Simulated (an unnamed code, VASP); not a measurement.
## One calculation of Fe, two programs

File INCAR:

```
  PREC = Accurate
  ENCUT = 520
  EDIFF = 1E-7
  ISMEAR = -1
  SIGMA = 0.05
  LREAL = F
  LASPH = T
  NELM = 150
  ALGO = Normal
  ISIF = 2
  LWAVE = F
  LCHARG = F
  ISPIN = 2
  MAGMOM = 1.988
  LORBIT = 11
  LMAXMIX = 4
  GGA = CA
  NBANDS = 14
```

File KPOINTS:

```
Automatic mesh
0
Gamma
  26 26 26
```

Contents of POSCAR:

```
Fe
1.0
   -1.3745984218      1.3745984218      1.3745984218
    1.3745984218     -1.3745984218      1.3745984218
    1.3745984218      1.3745984218     -1.3745984218
Fe
1
Direct
    0.0000000000      0.0000000000      0.0000000000
```

Input for the unnamed code:

```yaml
crystal:
  lattice:
    - [-1.3745984218, 1.3745984218, 1.3745984218]
    - [1.3745984218, -1.3745984218, 1.3745984218]
    - [1.3745984218, 1.3745984218, -1.3745984218]
  atoms:
    - { symbol: Fe, position: [0.0, 0.0, 0.0], spin: 1.988 }
hamiltonian:
  xc: lda
  pseudopotentials:
    kind: paw
    paw:
      Fe: "pseudopotentials/Fe.paw"
basis:
  ecutwfc: 420
  fft_grid_basis: typed
kpoints:
  mp_grid: { grid: [26, 26, 26], shift: [0, 0, 0] }
magnetization:
  spin_polarized: true
scf:
  occupations: { method: fermi_dirac, width: 0.05 }
output:
  stress: true
```

Alike in both runs: task single point; functional LDA; k mesh 26 × 26 × 26; occupations fermi-dirac, width 0.05 eV; collinear spin.

```csv
,VASP,unnamed code
version,VASP 6.6.1,unnamed code
potentials or method,"VASP PAW LDA potentials, release 64 (Fe), cutoff 520 eV","plane waves (420 eV) with PAW, scalar-relativistic"
valence electrons in the cell,8,16
```

|  | VASP | unnamed code | unnamed code less VASP |
| --- | --- | --- | --- |
| pressure (GPa) | -0.7 | 0.3 | +0.98 |
| net moment per atom (μB) | 1.95 | 1.99 | +0.035 |
| size of the moment on the site where the two differ most (μB) | 1.92 | 1.99 | +0.068 |

LDA's correlation is that of Perdew and Zunger in VASP and of Perdew and Wang (1992) in the unnamed code. Site moments also hang on the region over which each program counts them. VASP's potentials hold 8 valence electrons a cell and the unnamed code's 16, so a difference there can come from the potentials and not from the codes.
